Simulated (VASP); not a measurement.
# Mg in VASP: single point with PBE

Aim: the single point of Mg with PBE.

Program: VASP 6.6.1. These are calculated values, not measurements. Logs are shortened: lines on timing, memory, paths and dates and some standing lists are left out, and cuts for length are marked.

**1. The cell of the first run**

The cell holds a sublattice, 1 atom: a = 3.623 Å, b = 3.623 Å, c = 3.623 Å, α = 90.00°, β = 90.00°, γ = 90.00°.

**2. Single point, PBE**

INCAR reads:

```
  PREC = Accurate
  ENCUT = 520
  EDIFF = 1E-6
  ISMEAR = 0
  SIGMA = 0.1
  LREAL = False
  LASPH = True
  NELM = 120
  ALGO = Normal
  ISIF = 2
  LWAVE = False
  LCHARG = False
  GGA = PE
  NBANDS = 7
  GGA_COMPAT = False
```

KPOINTS reads:

```
regular mesh
0
Gamma
  10 10 10
```

POSCAR reads:

```
Mg
1.0
    3.6231478200      0.0000000000      0.0000000000
    0.0000000000      3.6231478200      0.0000000000
    0.0000000000      0.0000000000      3.6231478200
Mg
1
Direct
    0.0000000000      0.0000000000      0.0000000000
```

Potentials or basis: VASP PAW PBE potentials, release 64 (Mg).

Run with:

```bash
cat potpaw_PBE.64/Mg/POTCAR > POTCAR
mpirun -np 1 vasp_std > vasp.out
```

OUTCAR:

```text
PREC = Accurate
   ENCUT = 520
   EDIFF = 1E-6
   ISMEAR = 0
   LREAL = False
   LASPH = True
   NELM = 120
   ISIF = 2
   GGA = PE

 ion  position               nearest neighbor table
   1  0.000  0.000  0.000-

  LATTYP: Found a simple cubic cell.
 ALAT       =     3.6231478200

  Lattice vectors:

 A1 = (   3.6231478200,   0.0000000000,   0.0000000000)
 A2 = (   0.0000000000,   3.6231478200,   0.0000000000)
 A3 = (   0.0000000000,   0.0000000000,   3.6231478200)

Analysis of symmetry for initial positions (statically):
=====================================================================
 Subroutine PRICEL returns:
 Original cell was already a primitive cell.

 Routine SETGRP: Setting up the symmetry group for a
 simple cubic supercell.

 Subroutine GETGRP returns: Found 48 space group operations
 (whereof 48 operations were pure point group operations)
 out of a pool of 48 trial point group operations.

The static configuration has the point symmetry O_h .

Analysis of symmetry for dynamics (positions and initial velocities):
=====================================================================
 Subroutine PRICEL returns:
 Original cell was already a primitive cell.

 Routine SETGRP: Setting up the symmetry group for a
 simple cubic supercell.

 Subroutine GETGRP returns: Found 48 space group operations
 (whereof 48 operations were pure point group operations)
 out of a pool of 48 trial point group operations.

The dynamic configuration has the point symmetry O_h .

 Subroutine INISYM returns: Found 48 space group operations
 (whereof 48 operations are pure point group operations),
 and found     1 'primitive' translations

----------------------------------------------------------------------------------------

                                     Primitive cell

  volume of cell :      47.5618

  direct lattice vectors                    reciprocal lattice vectors
     3.623147820  0.000000000  0.000000000     0.276003092  0.000000000  0.000000000
     0.000000000  3.623147820  0.000000000     0.000000000  0.276003092  0.000000000
     0.000000000  0.000000000  3.623147820     0.000000000  0.000000000  0.276003092

  length of vectors
     3.623147820  3.623147820  3.623147820     0.276003092  0.276003092  0.276003092

  position of ions in fractional coordinates (direct lattice)
     0.000000000  0.000000000  0.000000000

  ion indices of the primitive-cell ions
   primitive index   ion index
                 1           1

----------------------------------------------------------------------------------------

 KPOINTS: regular mesh

Automatic generation of k-mesh.
 Grid dimensions read from file:
 generate k-points for:   10   10   10

 Generating k-lattice:

  Cartesian coordinates                     Fractional coordinates (reciprocal lattice)
     0.027600309  0.000000000  0.000000000     0.100000000  0.000000000  0.000000000
     0.000000000  0.027600309  0.000000000     0.000000000  0.100000000  0.000000000
     0.000000000  0.000000000  0.027600309     0.000000000  0.000000000  0.100000000

  Length of vectors
     0.027600309  0.027600309  0.027600309

  Shift w.r.t. Gamma in fractional coordinates (k-lattice)
     0.000000000  0.000000000  0.000000000

 Subroutine IBZKPT returns following result:
 ===========================================

 Found     56 irreducible k-points:

 Following reciprocal coordinates:
            Coordinates               Weight
  0.000000  0.000000  0.000000      1.000000
  0.100000  0.000000  0.000000      6.000000
  0.200000  0.000000  0.000000      6.000000
  0.300000  0.000000  0.000000      6.000000
  0.400000  0.000000  0.000000      6.000000
  0.500000  0.000000  0.000000      3.000000
[... 16 lines left out ...]
  0.200000  0.100000  0.100000     24.000000
  0.300000  0.100000  0.100000     24.000000
 [... further k-points ...]
   k-points           NKPTS =     56   k-points in BZ     NKDIM =     56   number of bands    NBANDS=      7
   number of dos      NEDOS =    301   number of ions     NIONS =      1
   total plane-waves  NPLWV =  21952
   dimension x,y,z NGX =    28 NGY =   28 NGZ =   28
   dimension x,y,z NGXF=    56 NGYF=   56 NGZF=   56
   ions per type =               1
   NGX,Y,Z   is equivalent  to a cutoff of  12.85, 12.85, 12.85 a.u.
   NGXF,Y,Z  is equivalent  to a cutoff of  25.70, 25.70, 25.70 a.u.
 SYSTEM =  unknown system
   PREC   = accura    normal or accurate (medium, high low for compatibility)
   ISTART =      0    job   : 0-new  1-cont  2-samecut
   ICHARG =      2    charge: 1-file 2-atom 10-const
   ISPIN  =      1    spin polarized calculation?
   LNONCOLLINEAR =      F non collinear calculations
   LSORBIT =      F    spin-orbit coupling
   LASPH  =      T    aspherical Exc in radial PAW
   ENCUT  =  520.0 eV  38.22 Ry    6.18 a.u.   6.74  6.74  6.74*2*pi/ulx,y,z
   NELM   =    120;   NELMIN=  2; NELMDL= -5     # of ELM steps
   EDIFF  = 0.1E-05   stopping-criterion for ELM
   LREAL  =      F    real-space projection
   EDIFFG = 0.1E-04   stopping-criterion for IOM
   NSW    =      0    number of steps for IOM
   IBRION =     -1    ionic relax: 0-MD 1-quasi-New 2-CG
   NFREE  =      0    steps in history (QN), initial steepest desc. (CG)
   ISIF   =      2    stress and relaxation
   ISYM   =      2    0-nonsym 1-usesym 2-fastsym
   POTIM  = 0.5000    time-step for ionic-motion
   TEBEG  =    0.0;   TEEND  =   0.0 temperature during run
   PSTRESS=    0.0 pullay stress
   NELECT =       2.0000    total number of electrons
   NUPDOWN=      -1.0000    fix difference up-down
   EMIN   =  10.00;   EMAX   =-10.00  energy-range for DOS
   EFERMI =   0.00;   METHOD = LEGACY
   ISMEAR =     0;   SIGMA  =   0.10  broadening in eV -4-tet -1-fermi 0-gaus
   EFERMI_NEDOS =   21; number of points for ismear=-14 and -15
   IALGO  =     38    algorithm
   IMIX   =      4    mixing-type and parameters
     AMIX     =   0.40;   BMIX     =  1.00
     AMIX_MAG =   1.60;   BMIX_MAG =  1.00
  volume/ion in A,a.u.               =      47.56       320.96
  Fermi-wavevector in a.u.,A,eV,Ry     =   0.569288  1.075799  4.409498  0.324089
  Thomas-Fermi vector in A             =   1.608866
   LORBIT       =      0    0 simple, 1 ext, 2 COOP (PROOUT), +10 PAW based schemes
   GGA     = PE    functional components
   LHFCALC =     F    Hartree Fock is set to
   AEXX    =    0.0000 exact exchange contribution
   IVDW    =     0    specifies the selected vdW correction
   LEPSILON=     F    determine dielectric tensor
   LRPA    =     F    only Hartree local field effects (RPA)
 non-spin polarized calculation
 Gauss-broadening in eV      SIGMA  =   0.10
  energy-cutoff  :      520.00
  volume of cell :       47.56
 maximum number of plane-waves:      1328
 NGX is ok and might be reduce to    28
   NGX = 13   NGY = 13   NGZ = 13

 number of electron       2.0000000 magnetization

 Free energy of the ion-electron system (eV)
  ---------------------------------------------------
  ext. energy  EPLUGINS =         0.00000000
  ---------------------------------------------------
  free energy    TOTEN  =        -0.72804348 eV

  energy without entropy =       -0.72228745  energy(sigma->0) =       -0.72516546

 E-fermi :  -0.2556     XC(G=0):  -6.3987

 val. band max:       -0.2898057896   @ k =   0.4000   0.1000   0.0000
 cond. band min:      -0.2472753298   @ k =   0.5000   0.3000   0.0000
 fundamental gap:      0.0425304598
 Fermi energy:        -0.2555516104

 k-point     1 :       0.0000    0.0000    0.0000
  band No.  band energies     occupation
      1      -4.6499      2.00000
      2       6.0811      0.00000
      3       6.0811      0.00000
      4       6.0811      0.00000
      5       6.2096      0.00000
      6       6.2096      0.00000
      7       8.8212      0.00000

 k-point     2 :       0.1000    0.0000    0.0000
  band No.  band energies     occupation
      1      -4.5386      2.00000
      2       4.3176      0.00000
      3       6.1787      0.00000
      4       6.1787      0.00000
      5       6.3074      0.00000
      6       7.5528      0.00000
      7       9.5224      0.00000

 k-point     3 :       0.2000    0.0000    0.0000
  band No.  band energies     occupation
      1      -4.2068      2.00000
      2       2.5512      0.00000
      3       6.4683      0.00000
      4       6.4683      0.00000
      5       6.5932      0.00000
      6       8.2515      0.00000
      7      11.3729      0.00000

 k-point     4 :       0.3000    0.0000    0.0000
  band No.  band energies     occupation
      1      -3.6634      2.00000
      2       0.9585      0.00000
      3       6.9356      0.00000
      4       6.9356      0.00000
      5       7.0350      0.00000
      6       8.8923      0.00000
      7      11.4629      0.00000

 k-point     5 :       0.4000    0.0000    0.0000
  band No.  band energies     occupation
      1      -2.9457      2.00000
      2      -0.3951      1.95149
      3       7.5200      0.00000
      4       7.5200      0.00000
      5       7.5310      0.00000
      6       9.6588      0.00000
      7      10.2663      0.00000
[... 161 lines left out ...]
 k-point    22 :       0.1000    0.1000    0.1000
  band No.  band energies     occupation
      1      -4.3161      2.00000
      2       4.3183      0.00000
      3       4.3183      0.00000
      4       5.1857      0.00000
      5       8.5796      0.00000
      6       8.5796      0.00000
      7      10.1740      0.00000

 k-point    23 :       0.2000    0.1000    0.1000
  band No.  band energies     occupation
      1      -3.9844      2.00000
      2       2.7376      0.00000
      3       4.6113      0.00000
      4       5.3115      0.00000
      5       8.8552      0.00000
      6       9.6469      0.00000
      7      11.2635      0.00000

 k-point    24 :       0.3000    0.1000    0.1000
  band No.  band energies     occupation
      1      -3.4412      2.00000
      2       1.1644      0.00000
      3       5.0772      0.00000
      4       5.8077      0.00000
      5       9.2535      0.00000
      6       9.7153      0.00000
      7      10.0478      0.00000

 [... further k-points ...]

------------------------ aborting loop because EDIFF is reached ----------------------------------------

  FORCE on cell =-STRESS in cart. coord.  units (eV):
  Direction    XX          YY          ZZ          XY          YZ          ZX
  --------------------------------------------------------------------------------------
  -------------------------------------------------------------------------------------
  Total       -1.0724536     -1.0724536     -1.0724536     -0.0000000      0.0000000     -0.0000000
  in kB      -36.1269196    -36.1269196    -36.1269196     -0.0000000      0.0000000     -0.0000000
  external PRESSURE =     -36.1269196 kB  Pullay stress =       0.0000000 kB

 VOLUME and BASIS-vectors are now :
 -----------------------------------------------------------------------------
  energy-cutoff  :      520.00
  volume of cell :       47.56
      direct lattice vectors                 reciprocal lattice vectors
     3.623147820  0.000000000  0.000000000     0.276003092  0.000000000  0.000000000
     0.000000000  3.623147820  0.000000000     0.000000000  0.276003092  0.000000000
     0.000000000  0.000000000  3.623147820     0.000000000  0.000000000  0.276003092

 POSITION                                       TOTAL-FORCE (eV/Angst)
 -----------------------------------------------------------------------------------
      0.00000      0.00000      0.00000         0.000000      0.000000      0.000000
 -----------------------------------------------------------------------------------
    total drift:                               -0.000000     -0.000000      0.000000

  FREE ENERGIE OF THE ION-ELECTRON SYSTEM (eV)
  ---------------------------------------------------
  free  energy   TOTEN  =        -0.7280434757 eV

  energy  without entropy=       -0.7222874480  energy(sigma->0) =       -0.72516546
```

Run time: 5.3 s. Hardware: 1 thread of Intel Xeon 6975P-C (Granite Rapids), shared host; peak memory 0.16 GiB.

Results:

```
Free energy            : -0.7280 eV
Pressure               : -3.6 GPa
Band gap on the k mesh : zero (band 1 reaches 2.63 eV, above the bottom of band 2 at -1.16 eV)
```
